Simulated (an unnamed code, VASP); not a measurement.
## One calculation of TiGa3Se2, two programs

```
Ti Ga Se
1.0
     3.85212    0.00000    0.00000
     0.00000    3.85212    0.00000
     0.00000    0.00000    9.92284
Ti Ga Se
1 3 2
Cartesian
  0.0000 0.0000 0.0000
  1.9261 1.9261 4.9614
  1.9261 1.9261 0.0000
  0.0000 0.0000 4.9614
  0.0000 0.0000 7.5776
  0.0000 0.0000 2.3452
```

Alike in both runs: functional PBE; k mesh 4 × 4 × 2; occupations gaussian, width 0.2 eV; collinear spin.

The unnamed code relaxed the structure, and its values are those at the end. VASP's run is a single point on that final structure, the one shown.

```csv
,VASP,unnamed code
version,VASP 6.6.1,unnamed code
potentials or method,"VASP PAW PBE potentials, release 64 (Ti_sv, Ga_d, Se)","scalar-relativistic, plane waves, PAW"
plane-wave cutoff (eV),500,420
valence electrons in the cell,63,83
```

|  | VASP | unnamed code | unnamed code less VASP |
| --- | --- | --- | --- |
| gap on the k mesh at the Fermi level (eV) | none | none | - |
| pressure (GPa) | 0.2 | 0.1 | -0.05 |
| rms of the force components (eV/Å) | 0.016 | 0.014 | -0.0015 |
| net moment per atom (μB) | 0.00 | 0.00 | 0.000 |

A gap of «none» marks a metal or a gap that the smearing closes. The functional is the same, so the differences come from potentials, cutoffs and numerics. VASP's potentials hold 63 valence electrons a cell and the unnamed code's 83, so a difference there can come from the potentials and not from the codes. The unnamed code's warnings: seeded moment not kept.

The k mesh is coarse, so the values compare programs but aren't converged.

How long it took:

- unnamed code: 131 s of wall time on 1 thread of an Arm Neoverse V2, started by `dft run input.yaml --threads 1 --pin off --max-ram 2560MiB --backend cpu --events-out ev --progress --plain --runs-dir out`.

Each run was timed once on a host shared with other jobs, which can slow it. The unnamed code's time covers its whole relaxation, of 9 steps. The unnamed code was a development build.
